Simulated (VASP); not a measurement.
A run of VASP 6.6.1 is set up as follows.

Contents of INCAR:

```
SYSTEM = O
ALGO     = Normal         ! electronic algorithm
EDIFF    = 1E-7           ! SCF threshold, eV
ENCUT    = 520            ! plane-wave cutoff, eV
GGA      = PE             ! functional
ISIF     = 2              ! what is computed and relaxed
ISMEAR   = -1             ! smearing method
ISPIN    = 2              ! spin polarisation
LASPH    = .True.         ! aspherical terms in the spheres
LCHARG   = .False.        ! write CHGCAR
LORBIT   = 11             ! projections on sites
LREAL    = .False.        ! projectors in reciprocal space
LWAVE    = .False.        ! write WAVECAR
MAGMOM   = 0.557 0.557    ! initial moments
NBANDS   = 17             ! bands
NELM     = 150            ! most SCF steps
PREC     = Accurate       ! precision mode
SIGMA    = 0.01           ! smearing width, eV
```

File KPOINTS:

```
k-points
0
Gamma
  1 1 1
  0 0 0
```

Contents of POSCAR:

```
O
1.0
   12.0000000000      0.0000000000      0.0000000000
    0.0000000000     12.3000000000      0.0000000000
    0.0000000000      0.0000000000     12.6000000000
O
2
Direct
    0.5000000000      0.5000000000      0.4516600531
    0.5000000000      0.5000000000      0.5483399469
```

Potentials or basis: VASP PAW PBE potentials, release 64 (O).

Run with:

```bash
$ cat potpaw_PBE.64/O/POTCAR > POTCAR
$ mpirun -np 1 vasp_gam > vasp.out
```

Problem. Estimate the gap between the frontier levels.

Solution. 2.31 eV.

Problem. Predict the net moment.

Solution. 2.00 μB per cell.

Problem. Predict the largest force.

Solution. 1.146 eV/Å.

Forces in eV/Å, atoms in the order of the input:
```
O    0.000  0.000 -1.146
O    0.000  0.000  1.146
```

Caveat: the standard files for N, O and F lose accuracy on very short bonds.

Time and hardware: the PBE single point behind this (2 atoms in its input) took 4.7 min (wall time) on one MPI rank of Intel Xeon Platinum 8488C (Sapphire Rapids). The host was shared, so the time is rough.
